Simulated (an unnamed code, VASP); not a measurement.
PtSeS4: VASP beside the unnamed code

Contents of INCAR:

```
PREC = Accurate ; ENCUT = 600
EDIFF = 1E-6 ; ISMEAR = 0
SIGMA = 0.1 ; LREAL = False
LASPH = True ; NELM = 60
ALGO = Normal ; ISIF = 3
LWAVE = False ; LCHARG = False
GGA = PE ; IBRION = 2
NSW = 90 ; EDIFFG = -0.04
```

The input KPOINTS:

```
Automatic mesh
0
Gamma
  3 3 4
```

Contents of POSCAR:

```
PtSeS4
1.0
    5.8273217300      0.0000000000      0.0000000000
   -2.9136608700      5.0466086600      0.0000000000
    0.0000000000      0.0000000000      4.8139557100
Pt Se S
1 1 4
Direct
    0.3333333300      0.6666666700      0.0000000000
    0.0000000000      0.0000000000      0.0000000000
    0.6666666700      0.3333333300      0.0000000000
    0.4993275100      0.9986550200      0.5000000000
    0.0013449800      0.5006724900      0.5000000000
    0.4993275100      0.5006724900      0.5000000000
```

Input for the unnamed code:

```yaml
crystal:
  lattice:
    - [5.82732173, 0.0, 0.0]
    - [-2.91366087, 5.04660866, 0.0]
    - [0.0, 0.0, 4.81395571]
  atoms:
    - { symbol: Pt, position: [0.33333333, 0.66666667, 0.0] }
    - { symbol: Se, position: [0.0, 0.0, 0.0] }
    - { symbol: S, position: [0.66666667, 0.33333333, 0.0] }
    - { symbol: S, position: [0.49932751, 0.99865502, 0.5] }
    - { symbol: S, position: [0.00134498, 0.50067249, 0.5] }
    - { symbol: S, position: [0.49932751, 0.50067249, 0.5] }
basis:
  ecutwfc: 420
kpoints:
  mp_grid: { grid: [3, 3, 4] }
hamiltonian:
  xc: pbe
scf:
  occupations: { method: gaussian, width: 0.1 }
  lower_state_search: "off"
output:
  forces: true
  stress: true
  eigenvalues: true
relax:
  adjacent_minimum: "off"
  f_tol: 0.04
  max_steps: 70
  cell: { stress_tol: 0.4 }
```

Change from the starting cell: species swapped into the CePt4Rh type (P-6m2, No. 187).

Alike in both runs: task relaxation of cell and atoms; functional PBE; k mesh 3 × 3 × 4; occupations gaussian, width 0.1 eV; no spin polarisation.

|  | VASP | unnamed code |
| --- | --- | --- |
| version | VASP 6.6.1 | unnamed code |
| potentials or method | VASP PAW PBE potentials, release 64 (Pt, Se, S), cutoff 600 eV | scalar-relativistic, plane waves, PAW |
| valence electrons in the cell | 40 | 58 |

The unnamed code gave:

| Item | Value |
| --- | --- |
| gap on the k mesh at the Fermi level, each at its own relaxed structure (eV) | none |
| relaxed volume (Å³/atom) | 19.55 |
| relaxed cell length with the largest relative difference (Å) | 3.184 |

Estimate VASP's values.

gap on the k mesh at the Fermi level, each at its own relaxed structure (eV): none; relaxed volume (Å³/atom): 19.56; relaxed cell length with the largest relative difference (Å): 3.179.

A gap of «none» marks a metal or a gap that the smearing closes. VASP's potentials hold 40 valence electrons a cell and the unnamed code's 58, so a difference there can come from the potentials and not from the codes.

The k mesh is coarse, so the values compare programs but aren't converged. Spin-orbit coupling is off throughout. Noted on VASP's run: the volume moved by over 15 %.

Time and hardware:

- unnamed code: 41 s of wall time on 1 thread of an Intel Xeon Platinum 8488C (Sapphire Rapids), started by `dft run input.yaml --threads 1 --pin off --max-ram 2560MiB --backend cpu --events-out ev --progress --plain --runs-dir out`.

Each time is that of a single run on a host shared with other jobs, which can slow it. The unnamed code's time covers its whole relaxation, of 13 steps. The unnamed code was a development build. These times show the scale of the cost.
